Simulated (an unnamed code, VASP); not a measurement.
**KZn3 in VASP and in the unnamed code**

```xyz
4
Lattice="4.6103 0.0000 0.0000 0.0000 4.6103 0.0000 0.0000 0.0000 4.6103" Properties=species:S:1:pos:R:3 pbc="T T T"
K     0.0000    0.0000    0.0000
Zn    0.0000    2.3052    2.3052
Zn    2.3052    0.0000    2.3052
Zn    2.3052    2.3052    0.0000
```

Alike in both runs: task relaxation of cell and atoms; functional PBE; k mesh 10 × 10 × 10; occupations gaussian, width 0.1 eV; no spin polarisation.

```csv
,VASP,unnamed code
version,VASP 6.6.1,unnamed code
potentials or method,"VASP PAW PBE potentials, release 64 (K_sv, Zn)","scalar-relativistic, plane waves, PAW"
plane-wave cutoff (eV),600,420
valence electrons in the cell,45,45
```

VASP gave:

```
gap on the k mesh at the Fermi level, each at its own relaxed structure (eV)  : none
relaxed volume (Å³/atom)                                                      : 25.50
relaxed length of the cell vector where the two differ most in proportion (Å) : 4.673
```

Task: Estimate the unnamed code's values.

Result: gap on the k mesh at the Fermi level, each at its own relaxed structure (eV): none; relaxed volume (Å³/atom): 25.37; relaxed length of the cell vector where the two differ most in proportion (Å): 4.664.

A gap of «none» marks a metal or a gap that the smearing closes.

Time and hardware:

|  | VASP | unnamed code |
| --- | --- | --- |
| wall time | not given | 19 s |
| run on | 1 core | 1 thread |
| processor | AMD EPYC 9R45 (Zen 5) | Intel Xeon 6975P-C (Granite Rapids) |
| launch command | `mpirun -np 1 vasp_std > vasp.out` | `dft run input.yaml --threads 1 --pin off --max-ram 2560MiB --backend cpu --events-out ev --progress --plain --runs-dir out` |

Each run was timed once on a host shared with other jobs, which can slow it. The unnamed code's time covers its whole relaxation, of 4 steps. The unnamed code was a development build. These times show the scale of the cost.
